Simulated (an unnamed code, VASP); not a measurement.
## Be2Si: VASP beside the unnamed code

```
Be Si
1.0
     3.69462    0.00000    0.00000
    -1.84731    3.19963    0.00000
     0.00000    0.00000   33.10388
Be Si
4 2
Direct
  0.00000 0.00000 0.25214
  0.33333 0.66667 0.23728
  0.33333 0.66667 0.34146
  0.66667 0.33333 0.34125
  0.66667 0.33333 0.22646
  0.00000 0.00000 0.32327
```

Alike in both runs: functional PBE; dispersion D3(BJ); k mesh 12 × 12 × 1; occupations gaussian, width 0.02 eV; no spin polarisation.

The unnamed code relaxed the structure, and its values are those at the end. VASP's run is a single point on that final structure, the one shown.

|  | VASP | unnamed code |
| --- | --- | --- |
| version | VASP 6.6.1 | unnamed code |
| potentials or method | VASP PAW PBE potentials, release 64 (Be, Si) | scalar-relativistic, plane waves, PAW |
| plane-wave cutoff (eV) | 520 | 420 |
| valence electrons in the cell | 16 | 16 |

VASP gave:

| Quantity | Value |
| --- | --- |
| gap on the k mesh at the Fermi level (eV) | 0.34 |
| least direct gap on the mesh (eV) | 0.49 |
| rms of the force components (eV/Å) | 0.004 |

Task: What did the unnamed code give for the same quantities?

Result: gap on the k mesh at the Fermi level (eV): 0.35; least direct gap on the mesh (eV): 0.48; rms of the force components (eV/Å): 0.003.

How long it took:

- unnamed code: 213 s of wall time on 1 thread of an Intel Xeon at 2.5 GHz (Skylake/Cascade Lake), started by `dft run input.yaml --threads 1 --pin off --max-ram 2560MiB --backend cpu --events-out ev --progress --plain --runs-dir out`.

Each time is that of a single run on a shared host, so it is rough. The unnamed code's time covers its whole relaxation, of 6 steps. The unnamed code was a development build.
